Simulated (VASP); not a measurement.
Here is a VASP 6.6.1 calculation.

INCAR

```
PREC = Accurate ; ENCUT = 450
EDIFF = 1E-7 ; ISMEAR = 0
SIGMA = 0.05 ; LREAL = F
LASPH = T ; NELM = 120
ALGO = Normal ; ISIF = 2
LWAVE = F ; LCHARG = F
LDIPOL = T ; IDIPOL = 3
DIPOL = 0.5 0.5 0.366 ; GGA = PE
IVDW = 12 ; IBRION = 2
NSW = 40 ; EDIFFG = -0.003
GGA_COMPAT = F ; NELMIN = 4
NELMDL = -8
```

File KPOINTS:

```
regular mesh
0
Gamma
  9 9 1
```

File POSCAR:

```
BAs
1.0
    3.3752581598      0.0000000000      0.0000000000
   -1.6876290799      2.9230593107      0.0000000000
    0.0000000000      0.0000000000     17.5000000000
B As
2 2
Selective dynamics
Direct
    0.3333333333      0.6666666667      0.2565502138  F F T
    0.6666666667      1.3333333333      0.4757031760  F F T
    0.6666666667      0.3333333333      0.2571428571  F F F
    0.3333333333      1.6666666667      0.4751147483  F F T
```

Potentials or basis: VASP PAW PBE potentials, release 64 (B, As).

Run with:

```bash
$ cat potpaw_PBE.64/B/POTCAR potpaw_PBE.64/As/POTCAR > POTCAR
$ mpirun -np 1 vasp_std > vasp.out
```

(1) Predict the energy gained by relaxing.

(2) Predict the dispersion energy per atom.

## Answers

(1) 1.9 meV/atom.

(2) -0.175 eV.

Caveat: the cell differs from its parent crystal (layers slid over each other).

Cost: the PBE+D3(BJ) relaxation behind this (4 atoms in its input) took 7.6 min (wall time) on one MPI rank of virtual AMD Turin. The host was shared with other jobs.
